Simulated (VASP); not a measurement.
# Sn in VASP: further runs

Runs on Sn. Level: PBE. Tasks: electric field gradients.

All numbers are computed with VASP 6.6.1; they aren't measurements. Logs are shortened: lines on timing, memory, paths and dates and some standing lists are left out, and cuts for length are marked.

### 1 The cell of the first run

It takes space group C2/c (No. 15, monoclinic). The conventional cell has a = 3.182 Å, b = 8.165 Å, c = 4.417 Å, α = 90.00°, β = 109.49°, γ = 90.00°. Sn (site symmetry 2) has 10 Sn at 3.01 to 3.80 Å within 4.0 Å.

### 2 Electric field gradients, PBE (equal xy, yz and zx shear strains of +2 %)

The input, INCAR:

```
PREC = Accurate
ENCUT = 520
EDIFF = 1E-8
ISMEAR = -1
SIGMA = 0.05
LREAL = F
LASPH = T
NELM = 60
ALGO = Normal
ISIF = 2
LWAVE = F
LCHARG = F
GGA = PE
LEFG = T
NBANDS = 21
KPAR = 4
```

The input, KPOINTS:

```
regular mesh
0
Gamma
  15 15 15
```

The input, POSCAR:

```
Sn
1.0
   -2.8707850000      2.9025980000      1.5906500000
    2.9025980000     -2.8707850000      1.5906500000
    2.9291020000      2.9291020000     -1.5323330000
Sn
2
Direct
    0.0000000000      0.0000000000      0.0000000000
    0.7500000000      0.2500000000      0.5000000000
```

Potentials or basis: VASP PAW PBE potentials, release 64 (Sn_d).

The run is started by

```console
$ cat potpaw_PBE.64/Sn_d/POTCAR > POTCAR
$ mpirun -np 4 vasp_std > vasp.out
```

OUTCAR:

```text
PREC = Accurate
   ENCUT = 520
   EDIFF = 1E-8
   ISMEAR = -1
   LREAL = F
   LASPH = T
   NELM = 60
   ISIF = 2
   GGA = PE

 ion  position               nearest neighbor table
   1  0.000  0.000  0.000-   2 3.01   2 3.01   2 3.04   2 3.04   2 3.73   2 3.73
   2  0.750  0.250  0.500-   1 3.01   1 3.01   1 3.04   1 3.04   1 3.73   1 3.73

  LATTYP: Found a base centered monoclinic cell.
 ALAT       =     3.1816181141
 B/A-ratio  =     2.5662402735
 C/A-ratio  =     1.3881959402
 COS(beta)  =    -0.3336428754

  Lattice vectors:

 A1 = (  -2.8707850000,   2.9025980000,   1.5906500000)
 A2 = (   2.9025980000,  -2.8707850000,   1.5906500000)
 A3 = (   2.9291020000,   2.9291020000,  -1.5323330000)

Analysis of symmetry for initial positions (statically):
=====================================================================
 Subroutine PRICEL returns:
 Original cell was already a primitive cell.

 Routine SETGRP: Setting up the symmetry group for a
 base centered monoclinic supercell.

 Subroutine GETGRP returns: Found  4 space group operations
 (whereof  2 operations were pure point group operations)
 out of a pool of  4 trial point group operations.

The static configuration has the point symmetry C_2 .
 The point group associated with its full space group is C_2h.

Analysis of symmetry for dynamics (positions and initial velocities):
=====================================================================
 Subroutine PRICEL returns:
 Original cell was already a primitive cell.

 Routine SETGRP: Setting up the symmetry group for a
 base centered monoclinic supercell.

 Subroutine GETGRP returns: Found  4 space group operations
 (whereof  2 operations were pure point group operations)
 out of a pool of  4 trial point group operations.

The dynamic configuration has the point symmetry C_2 .
 The point group associated with its full space group is C_2h.

 Subroutine INISYM returns: Found  4 space group operations
 (whereof  2 operations are pure point group operations),
 and found     1 'primitive' translations

----------------------------------------------------------------------------------------

                                     Primitive cell

  volume of cell :      54.0799

  direct lattice vectors                    reciprocal lattice vectors
    -2.870785000  2.902598000  1.590650000    -0.004810987  0.168397684  0.312701039
     2.902598000 -2.870785000  1.590650000     0.168397684 -0.004810987  0.312701039
     2.929102000  2.929102000 -1.532333000     0.169812423  0.169812423 -0.003396248

  length of vectors
     4.381398075  4.381398075  4.416709349     0.355194124  0.355194124  0.240175046

  position of ions in fractional coordinates (direct lattice)
     0.000000000  0.000000000  0.000000000
     0.750000000  0.250000000  0.500000000

  ion indices of the primitive-cell ions
   primitive index   ion index
                 1           1
                 2           2

----------------------------------------------------------------------------------------

 KPOINTS: regular mesh

Automatic generation of k-mesh.
 Grid dimensions read from file:
 generate k-points for:   15   15   15

 Generating k-lattice:

  Cartesian coordinates                     Fractional coordinates (reciprocal lattice)
    -0.000320732  0.011226512  0.020846736     0.066666667  0.000000000 -0.000000000
     0.011226512 -0.000320732  0.020846736     0.000000000  0.066666667 -0.000000000
     0.011320828  0.011320828 -0.000226417    -0.000000000 -0.000000000  0.066666667

  Length of vectors
     0.023679608  0.023679608  0.016011670

  Shift w.r.t. Gamma in fractional coordinates (k-lattice)
     0.000000000  0.000000000  0.000000000

 Subroutine IBZKPT returns following result:
 ===========================================

 Found    904 irreducible k-points:

 Following reciprocal coordinates:
            Coordinates               Weight
  0.000000  0.000000  0.000000      1.000000
  0.066667  0.000000 -0.000000      4.000000
  0.133333  0.000000 -0.000000      4.000000
  0.200000  0.000000 -0.000000      4.000000
  0.266667  0.000000 -0.000000      4.000000
  0.333333  0.000000 -0.000000      4.000000
[... 16 lines left out ...]
  0.133333  0.133333 -0.000000      2.000000
  0.200000  0.133333 -0.000000      4.000000
 [... further k-points ...]
   k-points           NKPTS =    904   k-points in BZ     NKDIM =    904   number of bands    NBANDS=     21
   number of dos      NEDOS =    301   number of ions     NIONS =      2
   total plane-waves  NPLWV =  46656
   dimension x,y,z NGX =    36 NGY =   36 NGZ =   36
   dimension x,y,z NGXF=    72 NGYF=   72 NGZF=   72
   ions per type =               2
   NGX,Y,Z   is equivalent  to a cutoff of  13.66, 13.66, 13.55 a.u.
   NGXF,Y,Z  is equivalent  to a cutoff of  27.32, 27.32, 27.10 a.u.
 SYSTEM =  unknown system
   PREC   = accura    normal or accurate (medium, high low for compatibility)
   ISTART =      0    job   : 0-new  1-cont  2-samecut
   ICHARG =      2    charge: 1-file 2-atom 10-const
   ISPIN  =      1    spin polarized calculation?
   LNONCOLLINEAR =      F non collinear calculations
   LSORBIT =      F    spin-orbit coupling
   LASPH  =      T    aspherical Exc in radial PAW
   ENCUT  =  520.0 eV  38.22 Ry    6.18 a.u.   8.15  8.15  8.21*2*pi/ulx,y,z
   NELM   =     60;   NELMIN=  2; NELMDL= -5     # of ELM steps
   EDIFF  = 0.1E-07   stopping-criterion for ELM
   LREAL  =      F    real-space projection
   EDIFFG = 0.1E-06   stopping-criterion for IOM
   NSW    =      0    number of steps for IOM
   IBRION =     -1    ionic relax: 0-MD 1-quasi-New 2-CG
   NFREE  =      0    steps in history (QN), initial steepest desc. (CG)
   ISIF   =      2    stress and relaxation
   ISYM   =      2    0-nonsym 1-usesym 2-fastsym
   POTIM  = 0.5000    time-step for ionic-motion
   TEBEG  =    0.0;   TEEND  =   0.0 temperature during run
   PSTRESS=    0.0 pullay stress
   NELECT =      28.0000    total number of electrons
   NUPDOWN=      -1.0000    fix difference up-down
   EMIN   =  10.00;   EMAX   =-10.00  energy-range for DOS
   EFERMI =   0.00;   METHOD = LEGACY
   ISMEAR =    -1;   SIGMA  =   0.05  broadening in eV -4-tet -1-fermi 0-gaus
   EFERMI_NEDOS =   21; number of points for ismear=-14 and -15
   IALGO  =     38    algorithm
   IMIX   =      4    mixing-type and parameters
     AMIX     =   0.40;   BMIX     =  1.00
     AMIX_MAG =   1.60;   BMIX_MAG =  1.00
  volume/ion in A,a.u.               =      27.04       182.47
  Fermi-wavevector in a.u.,A,eV,Ry     =   1.314566  2.484169 23.512000  1.728083
  Thomas-Fermi vector in A             =   2.444810
   LORBIT       =      0    0 simple, 1 ext, 2 COOP (PROOUT), +10 PAW based schemes
   GGA     = PE    functional components
   LHFCALC =     F    Hartree Fock is set to
   AEXX    =    0.0000 exact exchange contribution
   IVDW    =     0    specifies the selected vdW correction
   LEPSILON=     F    determine dielectric tensor
   LRPA    =     F    only Hartree local field effects (RPA)
 non-spin polarized calculation
  energy-cutoff  :      520.00
  volume of cell :       54.08
 maximum number of plane-waves:      1476
 NGX is ok and might be reduce to    36

 number of electron      28.0000000 magnetization

 Free energy of the ion-electron system (eV)
  ---------------------------------------------------
  ext. energy  EPLUGINS =         0.00000000
  ---------------------------------------------------
  free energy    TOTEN  =        -7.58626026 eV

  energy without entropy =       -7.57848425  energy(sigma->0) =       -7.58237225

 E-fermi :   8.0223     XC(G=0): -10.3224

 val. band max:        8.0193231869   @ k =   0.4667   0.2667   0.2000
 cond. band min:       8.0244744597   @ k =   0.1333   0.0667   0.3333
 fundamental gap:      0.0051512728
 Fermi energy:         8.0223107846

 k-point     1 :       0.0000    0.0000    0.0000
  band No.  band energies     occupation
      1     -13.6428      2.00000
      2     -13.5578      2.00000
      3     -13.5156      2.00000
      4     -13.5020      2.00000
      5     -13.3536      2.00000
      6     -13.3524      2.00000
[... 13 lines left out ...]
     20      17.9053      0.00000
     21      18.5297      0.00000

 k-point     2 :       0.0667    0.0000   -0.0000
  band No.  band energies     occupation
      1     -13.6401      2.00000
      2     -13.5489      2.00000
      3     -13.5124      2.00000
      4     -13.4917      2.00000
      5     -13.3597      2.00000
      6     -13.3574      2.00000
[... 520 lines left out ...]
 k-point    24 :       0.2000    0.1333   -0.0000
  band No.  band energies     occupation
      1     -13.6032      2.00000
      2     -13.4714      2.00000
      3     -13.4628      2.00000
      4     -13.4166      2.00000
      5     -13.4116      2.00000
      6     -13.3973      2.00000
[... 13 lines left out ...]
     20      15.3426      0.00000
     21      16.2894      0.00000

 [... further k-points ...]
[... 5 lines left out ...]
  --------------------------------------------------------------------------------------
  -------------------------------------------------------------------------------------
  Total        1.0014933      1.0014933      0.6703654     -0.1598555     -0.1871164     -0.1871165
  in kB       29.6703782     29.6703782     19.8603391     -4.7359006     -5.5435351     -5.5435385
  external PRESSURE =      26.4003652 kB  Pullay stress =       0.0000000 kB

 VOLUME and BASIS-vectors are now :
 -----------------------------------------------------------------------------
  energy-cutoff  :      520.00
  volume of cell :       54.08
      direct lattice vectors                 reciprocal lattice vectors
    -2.870785000  2.902598000  1.590650000    -0.004810987  0.168397684  0.312701039
     2.902598000 -2.870785000  1.590650000     0.168397684 -0.004810987  0.312701039
     2.929102000  2.929102000 -1.532333000     0.169812423  0.169812423 -0.003396248

 POSITION                                       TOTAL-FORCE (eV/Angst)
 -----------------------------------------------------------------------------------
      0.00000      0.00000      0.00000        -0.045432      0.045432     -0.000000
      0.03711      2.92380      0.82448         0.045432     -0.045432      0.000000
 -----------------------------------------------------------------------------------
    total drift:                               -0.000000      0.000000     -0.000000

  FREE ENERGIE OF THE ION-ELECTRON SYSTEM (eV)
  ---------------------------------------------------
  free  energy   TOTEN  =        -7.5862602586 eV

  energy  without entropy=       -7.5784842482  energy(sigma->0) =       -7.58237225

 Electric field gradients (V/A^2)
---------------------------------------------------------------------
 ion       V_xx      V_yy      V_zz      V_xy      V_xz      V_yz
---------------------------------------------------------------------
   1     -22.129   -22.129    44.257     0.391     3.947     3.947
   2     -22.129   -22.129    44.257     0.391     3.947     3.947
---------------------------------------------------------------------

 Electric field gradients after diagonalization (V/A^2)
 (convention: |V_zz| > |V_xx| > |V_yy|)
----------------------------------------------------------------------
 ion       V_xx      V_yy      V_zz     asymmetry (V_yy - V_xx)/ V_zz
----------------------------------------------------------------------
   1     -22.520   -22.207    44.726       0.007
   2     -22.520   -22.207    44.726       0.007
----------------------------------------------------------------------

           NMR quadrupolar parameters

 Cq : quadrupolar parameter    Cq=e*Q*V_zz/h
 eta: asymmetry parameters     (V_yy - V_xx)/ V_zz
 Q  : nuclear electric quadrupole moment in mb (millibarn)
----------------------------------------------------------------------
 ion       Cq(MHz)       eta       Q (mb)
----------------------------------------------------------------------
   1       0.108       0.007       1.000
   2       0.108       0.007       1.000
----------------------------------------------------------------------
```

Run time: 11 min. Hardware: 4 MPI ranks of Oxide Virtual Turin-like, shared host; peak memory 0.82 GiB.

What came out:

```yaml
Free_energy: -7.5863 eV
Pressure: 2.6 GPa
Largest_force: 0.064 eV/Å
Band_gap_on_the_k_mesh: zero (bands 14 and 15 overlap by 4.40 eV)
Largest_electric_field_gradient_by_atom: Sn +44.7 V/Å²
```

Forces on the atoms (eV/Å):
```
Sn  -0.045  0.045  0.000
Sn   0.045 -0.045  0.000
```

Electric field gradients, principal values (V/Å²):
```tsv
atom	least	middle	greatest (by size)
1 Sn	-22.207	-22.520	44.726
2 Sn	-22.207	-22.520	44.726
```

Caveat: the cell differs from its parent crystal (equal xy, yz and zx shear strains of +2 %); without QUAD_EFG the Cq values of the log hold for a quadrupole moment of 1 mb, not for the nuclei; spin-orbit coupling is left out, which moves the levels of the heavy elements.

[end of part 1 of 2]

The gap in the log of VASP goes by the Fermi energy; the results here count the filled bands.